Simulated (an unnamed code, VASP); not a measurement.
**Two plane-wave programs on Ru**

Contents of INCAR:

```
PREC = Accurate
ENCUT = 500
EDIFF = 1E-6
ISMEAR = -1
SIGMA = 0.1
LREAL = False
LASPH = True
NELM = 120
ALGO = Normal
ISIF = 2
LWAVE = False
LCHARG = False
GGA = PE
NBANDS = 21
GGA_COMPAT = False
```

Contents of KPOINTS:

```
Automatic mesh
0
Gamma
  15 15 8
```

POSCAR

```
Ru
1.0
    2.7058000000     -0.0090193333     -0.0090193333
   -1.3607109718      2.3478012067     -0.0033013051
   -0.0142730000     -0.0142730000      4.2819000000
Ru
2
Direct
    0.3333333333      0.6666666667      0.2500000000
    0.6666666667      0.3333333333      0.7500000000
```

Input for the unnamed code:

```yaml
crystal:
  lattice:
    - [2.7058, -0.009019333333333332, -0.009019333333333332]
    - [-1.3607109718, 2.347801206666667, -0.0033013051333333336]
    - [-0.014273, -0.014273, 4.2819]
  atoms:
    - { symbol: Ru, position: [0.3333333333333333, 0.6666666666666666, 0.25] }
    - { symbol: Ru, position: [0.6666666666666666, 0.3333333333333333, 0.75] }
basis:
  ecutwfc: 462.593566181796
kpoints:
  mp_grid:
    grid: [15, 15, 8]
hamiltonian:
  xc: pbe
  pseudopotentials:
    kind: paw
scf:
  occupations:
    method: fermi_dirac
    width: 0.1
output:
  stress: true
```

Alike in both runs: task single point; functional PBE; k mesh 15 × 15 × 8; occupations fermi-dirac, width 0.1 eV; no spin polarisation.

|  | VASP | unnamed code |
| --- | --- | --- |
| version | VASP 6.6.1 | unnamed code |
| potentials or method | VASP PAW PBE potentials, release 64 (Ru_pv), cutoff 500 eV | plane waves, PAW |
| valence electrons in the cell | 28 | 32 |

```csv
,VASP,unnamed code,unnamed code less VASP
pressure (GPa),4.6,4.7,+0.04
"traceless stress, the component that is largest in VASP (GPa)",1.40,1.40,0.000
```

VASP's potentials hold 28 valence electrons a cell and the unnamed code's 32, so a difference there can come from the potentials and not from the codes.

Time and hardware:

|  | unnamed code | VASP |
| --- | --- | --- |
| wall time | 32 s | not given |
| run on | 1 thread | 1 core |
| processor | Intel Xeon Platinum 8259CL (Skylake/Cascade Lake) | virtual AMD Turin |
| launch command | not recorded | `mpirun -np 1 vasp_std > vasp.out` |

Each run was timed once on a host shared with other jobs, which can slow it. A time includes anything else that the run computed. The unnamed code was a development build.
